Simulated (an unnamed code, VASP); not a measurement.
# ZnCu: VASP beside the unnamed code

Contents of INCAR:

```
SYSTEM = ZnCu
ALGO = Fast
EDIFF = 1E-7
ENCUT = 520
GGA = PE
ISIF = 2
ISMEAR = 0
LASPH = .TRUE.
LCHARG = .FALSE.
LREAL = .FALSE.
LWAVE = .FALSE.
NBANDS = 18
NELM = 60
PREC = Accurate
SIGMA = 0.15
```

File KPOINTS:

```
k-points
0
G
  16 16 16
  0 0 0
```

File POSCAR:

```
ZnCu
1.0
    2.7977500000      0.0000000000      0.0000000000
    0.0000000000      2.7977500000      0.0000000000
    0.0000000000      0.0000000000      3.0922500000
Zn Cu
1 1
Direct
    0.5000000000      0.5000000000      0.5000000000
    0.0000000000      0.0000000000      0.0000000000
```

Input for the unnamed code:

```yaml
crystal:
  lattice:
    - [2.79775, 0.0, 0.0]
    - [0.0, 2.79775, 0.0]
    - [0.0, 0.0, 3.09225]
  atoms:
    - { symbol: Zn, position: [0.5, 0.5, 0.5] }
    - { symbol: Cu, position: [0.0, 0.0, 0.0] }
basis:
  ecutwfc: 420
kpoints:
  mp_grid: { grid: [16, 16, 16] }
hamiltonian:
  xc: pbe
scf:
  occupations: { method: gaussian, width: 0.15 }
output:
  forces: true
  stress: true
  eigenvalues: true
```

Change from the starting cell: strain -0.050 along x and y, +0.050 along z, atoms carried along.

Alike in both runs: task single point; functional PBE; k mesh 16 × 16 × 16; occupations gaussian, width 0.15 eV; no spin polarisation.

|  | VASP | unnamed code |
| --- | --- | --- |
| version | VASP 6.6.1 | unnamed code |
| potentials or method | VASP PAW PBE potentials, release 64 (Zn, Cu) | scalar-relativistic, plane waves, PAW |
| plane-wave cutoff (eV) | 520 | 420 |
| valence electrons in the cell | 23 | 31 |

The unnamed code gave:

| Property | Result |
| --- | --- |
| gap on the k mesh at the Fermi level (eV) | none |
| pressure (GPa) | 10.1 |
| traceless stress, the component that is largest in VASP (GPa) | 0.08 |

**Question.** Estimate VASP's values.

**Answer.** gap on the k mesh at the Fermi level (eV): none; pressure (GPa): 10.8; traceless stress, the component that is largest in VASP (GPa): 0.03.

A gap of «none» marks a metal or a gap that the smearing closes. VASP's potentials hold 23 valence electrons a cell and the unnamed code's 31, so a difference there can come from the potentials and not from the codes.

How long it took:

- unnamed code: 12 s of wall time on 1 thread of an Arm Neoverse V1, started by `dft run input.yaml --threads 1 --pin off --max-ram 2560MiB --backend cpu --events-out ev --progress --plain --runs-dir out`.

Each time is that of a single run on a shared host, so it is rough. A run may also have computed things that aren't shown. The unnamed code was a development build. These times show the scale of the cost.
